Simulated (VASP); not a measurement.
A run of VASP 6.6.1 is set up as follows.

INCAR

```
PREC     = Accurate       # precision mode
ENCUT    = 520            # plane-wave cutoff, eV
EDIFF    = 1E-6           # SCF threshold, eV
ISMEAR   = 0              # smearing method
SIGMA    = 0.1            # smearing width, eV
LREAL    = F              # projectors in reciprocal space
LASPH    = T              # aspherical terms in the spheres
NELM     = 60             # most SCF steps
ALGO     = Fast           # electronic algorithm
ISIF     = 2              # what is computed and relaxed
LWAVE    = F              # write WAVECAR
LCHARG   = F              # write CHGCAR
GGA      = PE             # functional
NBANDS   = 30             # bands
```

File KPOINTS:

```
Automatic mesh
0
Gamma
  12 12 8
```

POSCAR

```
Al3Co2Ru
1.0
    4.1510719595      0.0000000000      0.0000000000
   -2.0755359797      3.5949337698      0.0000000000
    0.0000000000      0.0000000000      5.0950444870
Al Co Ru
3 2 1
Direct
    0.3333333333      0.6666666667      0.3258870689
    0.6666666667      0.3333333333      0.6741129311
    0.0000000000      0.0000000000      0.0000000000
    0.3333333333      0.6666666667      0.8366864697
    0.6666666667      0.3333333333      0.1633135303
    0.0000000000      0.0000000000      0.5000000000
```

Potentials or basis: VASP PAW PBE potentials, release 64 (Al, Co, Ru_pv).

The run is started by

```sh
$ cat potpaw_PBE.64/Al/POTCAR potpaw_PBE.64/Co/POTCAR potpaw_PBE.64/Ru_pv/POTCAR > POTCAR
$ mpirun -np 1 vasp_std > vasp.out
```

(1) Estimate the pressure.

(2) Estimate the band gap on the k mesh.

(3) What does it give for the largest force?

## Answers

(1) -5.2 GPa.

(2) zero (an odd number of electrons rules out a gap without spin polarisation).

(3) 0.006 eV/Å.

Caveat: the cell stands under tension; the run has no spin polarisation.

The PBE single point behind this (6 atoms in its input) took 3.7 min of wall time on one MPI rank of Intel Xeon Platinum 8559C (Emerald Rapids). The host was shared with other jobs, which can slow a run.
